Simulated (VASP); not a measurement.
A run of VASP 6.6.1 is set up as follows.

Contents of INCAR:

```
SYSTEM = CeO2
PREC     = Accurate       ! precision mode
ENCUT    = 600            ! plane-wave cutoff, eV
EDIFF    = 1E-6           ! SCF threshold, eV
ISMEAR   = 0              ! smearing method
SIGMA    = 0.02           ! smearing width, eV
LREAL    = .FALSE.        ! projectors in reciprocal space
LASPH    = .TRUE.         ! aspherical terms in the spheres
NELM     = 200            ! most SCF steps
ALGO     = Normal         ! electronic algorithm
ISIF     = 2              ! what is computed and relaxed
LWAVE    = .FALSE.        ! write WAVECAR
LCHARG   = .TRUE.         ! write CHGCAR
GGA      = PE             ! functional
LELF     = .TRUE.         ! ELF
LVHAR    = .TRUE.       
NBANDS   = 19             ! bands
GGA_COMPAT= .FALSE.      
LMAXMIX  = 6              ! l up to which the mixer works
```

Contents of KPOINTS:

```
Automatic mesh
0
G
  10 10 10
  0 0 0
```

Contents of POSCAR:

```
CeO2
1.0
    0.0000000000      2.7320768365      2.7320768365
    2.7320768365      0.0000000000      2.7320768365
    2.7320768365      2.7320768365      0.0000000000
Ce O
1 2
Direct
    0.0000000000      0.0000000000      0.0000000000
    0.2500000000      0.2500000000      0.2500000000
    0.7500000000      0.7500000000      0.7500000000
```

Potentials or basis: VASP PAW PBE potentials, release 64 (Ce, O).

Launch:

```console
$ cat potpaw_PBE.64/Ce/POTCAR potpaw_PBE.64/O/POTCAR > POTCAR
$ mpirun -np 1 vasp_std > vasp.out
```

(1) Predict the pressure.

(2) Estimate the band gap on the k mesh.

Answers

(1) -0.1 GPa.

(2) 1.89 eV (least direct gap 1.95 eV).

Caveat: spin-orbit coupling is left out, which moves the levels of the heavy elements.

The PBE single point behind this (3 atoms in its input) took 48 s (wall time) on one MPI rank of Intel Xeon 8481C. The host was shared, so the time is rough.
